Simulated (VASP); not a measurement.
Input of a VASP 6.6.1 run:

File INCAR:

```
SYSTEM = MnSi
ALGO = Normal ; EDIFF = 1E-6
ENCUT = 680 ; GGA = PE
GGA_COMPAT = .FALSE. ; ISIF = 2
ISMEAR = -1 ; ISPIN = 2
LASPH = .TRUE. ; LCHARG = .FALSE.
LDAU = .TRUE. ; LDAUJ = 0 0
LDAUL = 2 -1 ; LDAUPRINT = 1
LDAUTYPE = 2 ; LDAUU = 4.6 0
LMAXMIX = 4 ; LORBIT = 11
LREAL = .FALSE. ; LWAVE = .FALSE.
MAGMOM = 4.5 4.5 4.5 4.5 0 0 0 0 ; NBANDS = 52
NELM = 200 ; PREC = Accurate
SIGMA = 0.05
```

Contents of KPOINTS:

```
k-points
0
G
  5 5 5
  0 0 0
```

POSCAR

```
MnSi
1.0
    4.5580000000      0.0000000000      0.0000000000
    0.0000000000      4.5580000000      0.0000000000
    0.0000000000      0.0000000000      4.5580000000
Mn Si
4 4
Direct
    0.1380000000      0.1380000000      0.1380000000
    0.3620000000      0.8620000000      0.6380000000
    0.6380000000      0.3620000000      0.8620000000
    0.8620000000      0.6380000000      0.3620000000
    0.8450000000      0.8450000000      0.8450000000
    0.6550000000      0.1550000000      0.3450000000
    0.3450000000      0.6550000000      0.1550000000
    0.1550000000      0.3450000000      0.6550000000
```

Potentials or basis: VASP PAW PBE potentials, release 64 (Mn_sv, Si).

Run with:

```bash
$ cat potpaw_PBE.64/Mn_sv/POTCAR potpaw_PBE.64/Si/POTCAR > POTCAR
$ mpirun -np 1 vasp_std > vasp.out
```

Q: Estimate the pressure.

A: 22.6 GPa.

Q: Estimate the site moments.

A: Mn +3.10; Si -0.21 μB.

Eigenvalues of the final occupation matrices:
```csv
site,spin,trace,eigenvalues
site 1 d,1,3.97,0.77 0.78 0.78 0.82 0.82
site 1 d,2,0.86,0.15 0.15 0.17 0.20 0.20
site 2 d,1,3.97,0.77 0.78 0.78 0.82 0.82
site 2 d,2,0.86,0.15 0.15 0.17 0.20 0.20
site 3 d,1,3.97,0.77 0.78 0.78 0.82 0.82
site 3 d,2,0.86,0.15 0.15 0.17 0.20 0.20
site 4 d,1,3.97,0.77 0.78 0.78 0.82 0.82
site 4 d,2,0.86,0.15 0.15 0.17 0.20 0.20
```

Caveat: the cell stands under pressure; the U is typed as a test and isn't derived for this compound. The state reached can hang on the start; a lower one may exist.

Run time: the PBE+U single point behind this (8 atoms in its input) took 2.7 min on one MPI rank of Intel Xeon Platinum 8375C (Ice Lake). The host was shared with other jobs, which can slow a run.
